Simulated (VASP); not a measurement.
HgS: relaxation of cell and atoms with PBE+D3(BJ)

Crystal: HgS.

```
Hg S
1.0
     4.14500    0.00000    0.00000
    -2.07250    3.58968    0.00000
     0.00000    0.00000    9.49600
Hg S
3 3
Direct
  0.71980 0.00000 0.66667
  0.00000 0.71980 0.33333
  0.28020 0.28020 0.00000
  0.48890 0.00000 0.16667
  0.00000 0.48890 0.83333
  0.51110 0.51110 0.50000
```

```json
{"Program": "VASP 6.6.1", "Task": "relaxation of cell and atoms", "Functional": "PBE", "Dispersion": "D3(BJ)", "Potentials or basis": "VASP PAW PBE potentials, release 64 (Hg, S)", "Cutoff": "500 eV", "k mesh": "9 × 9 × 4", "Occupations": "gaussian, width 0.02 eV", "Spin": "no spin polarisation", "Dipole correction": "no", "Further INCAR settings": "ALGO = Normal; EDIFF = 1e-07; IBRION = 2; EDIFFG = -0.005; NSW = 100; ISIF = 3"}
```

| Property | Result |
| --- | --- |
| Relaxed volume | 23.77 Å³/atom |
| Relaxed cell | a = 4.160 Å, b = 4.160 Å, c = 9.518 Å, α = 90.00°, β = 90.00°, γ = 120.00° |
| Space group after relaxing (to 0.1 Å) | P3_221 (No. 154) |
| Energy gained by relaxing | 6.8 meV/atom |
| Ionic steps | 19 |
| Pressure after relaxing | 0.0 GPa |
| Band gap on the k mesh | 1.22 eV (least direct gap 1.25 eV) |
| Dispersion energy per atom | -0.344 eV |

Forces on the atoms (eV/Å):
```
Hg  -0.003  0.000  0.000
Hg   0.001 -0.002  0.000
Hg   0.001  0.002  0.000
S    0.001  0.000  0.000
S   -0.001  0.001  0.000
S   -0.001 -0.001  0.000
```

The path:
```
step  energy change (eV)  largest force (eV/Å)  pressure (GPa)  volume (Å³)
   1              0.0000                0.4200            2.20       141.29
   2             -0.0223                0.1187           -1.36       148.01
   3             -0.0354                0.0746           -0.11       145.39
   4             -0.0354                0.0810           -0.06       145.31
   5             -0.0363                0.0689           -0.04       145.09
   6             -0.0381                0.0328            0.01       144.43
   7             -0.0367                0.0652            0.12       143.12
   8             -0.0384                0.0357            0.04       144.04
   9             -0.0387                0.0333           -0.10       144.18
  10             -0.0387                0.0319           -0.17       144.26
  11             -0.0388                0.0310           -0.17       144.21
  12             -0.0392                0.0282           -0.16       144.07
  13             -0.0397                0.0226           -0.13       143.78
  14             -0.0405                0.0121           -0.09       143.20
  15             -0.0404                0.0083            0.02       142.05
  16             -0.0407                0.0074           -0.04       142.65
  17             -0.0408                0.0036            0.04       142.55
  18             -0.0408                0.0028            0.04       142.56
  19             -0.0408                0.0028            0.02       142.63
```

Final structure:
```xyz
6
Lattice="4.1599 0.0000 0.0000 -2.0799 3.6025 0.0000 0.0000 0.0000 9.5177" Properties=species:S:1:pos:R:3 pbc="T T T"
Hg    2.9547    0.0000    6.3451
Hg   -1.4773    2.5588    3.1726
Hg    0.6026    1.0437    0.0000
S     2.0862    0.0000    1.5863
S    -1.0431    1.8067    7.9314
S     1.0369    1.7959    4.7589
```

Levels at points of the mesh, in eV from the valence-band top:
```csv
k point,band 24,band 25,band 26,band 27,band 28,band 29,band 30,band 31
"(0.00, 0.00, 0.00)",-1.38,-0.34,-0.03,-0.03,1.22,3.24,3.24,4.88
"(0.00, 0.00, 0.50)",-1.27,-0.07,-0.04,-0.04,2.13,2.13,3.07,4.60
```

Wall time 15 min on 1 thread of AMD EPYC 9R45 96-Core Processor (Zen 5), on a shared host, peak memory 0.33 GiB.

Caveat: spin-orbit coupling is left out, which moves the levels of the heavy elements. As with any semilocal functional, this PBE gap is likely too small.
